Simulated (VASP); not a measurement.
Runs of VASP 6.6.1 on NiO. The structure is that of space group Fm-3m (No. 225), or close to it. The cells are those of the table. 

```tsv
task	potentials or basis	cell	k mesh	cutoff (eV)	smearing	gap on the mesh (eV)	pressure (GPa)	moment (μB)
single point	VASP PAW PBE potentials, release 64 (Ni, O)	a = 2.950 Å, angles 60.0°, 2 atoms	8 × 8 × 8	600	gaussian 0.1 eV	2.52	3.1	2.00
single point	VASP PAW PBE potentials, release 64 (Ni, O)	a = 3.018 Å, angles 60.0°, 2 atoms	18 × 18 × 18	600	gaussian 0.02 eV	2.36	-8.5	2.00
single point	VASP PAW PBE potentials, release 64 (Ni, O)	a = 3.018 Å, angles 60.0°, 2 atoms	8 × 8 × 8	600	gaussian 0.1 eV	2.36	-8.5	2.00
single point	VASP PAW PBE potentials, release 64 (Ni, O)	a = 2.950 Å, angles 60.0°, 2 atoms	12 × 12 × 12	600	gaussian 0.02 eV	2.52	3.1	2.00
relaxation of cell and atoms	VASP PAW PBE potentials, release 64 (Ni, O)	relaxed from a = 2.950 Å, angles 60.0°, 2 atoms	8 × 8 × 8	600	gaussian 0.1 eV	2.55	0.0	2.00
single point	VASP PAW PBE potentials, release 64 (Ni_sv_GW, O_h)	a = 3.115 Å, angles 60.0°, 2 atoms	12 × 12 × 12	1340	gaussian 0.02 eV	1.55	(a)	2.00
```

Alike in all rows: level PBE+U; spin collinear, ferromagnetic start; Ni d U = 6.2 eV.

**Question.** Estimate the missing entries.

**Answer.** (a) -15.4.

Caveats: a cell with one magnetic atom can't hold antiferromagnetic order, which such compounds often take; the cell stands under tension (at least some runs); the cell stands under pressure (at least some runs).

A k mesh can miss the band edges.

The runs don't all hold the same shells in valence.

Wall time of the runs with 2 atoms in the input: PBE+U cell relaxation, 20 s; PBE+U single point (5 runs), 11 s to 4.5 min each. They ran on one MPI rank of various Intel Xeon processors. Launch command: `mpirun -np 1 vasp_std > vasp.out`. This isn't a like-for-like benchmark. The hosts were shared with other jobs.
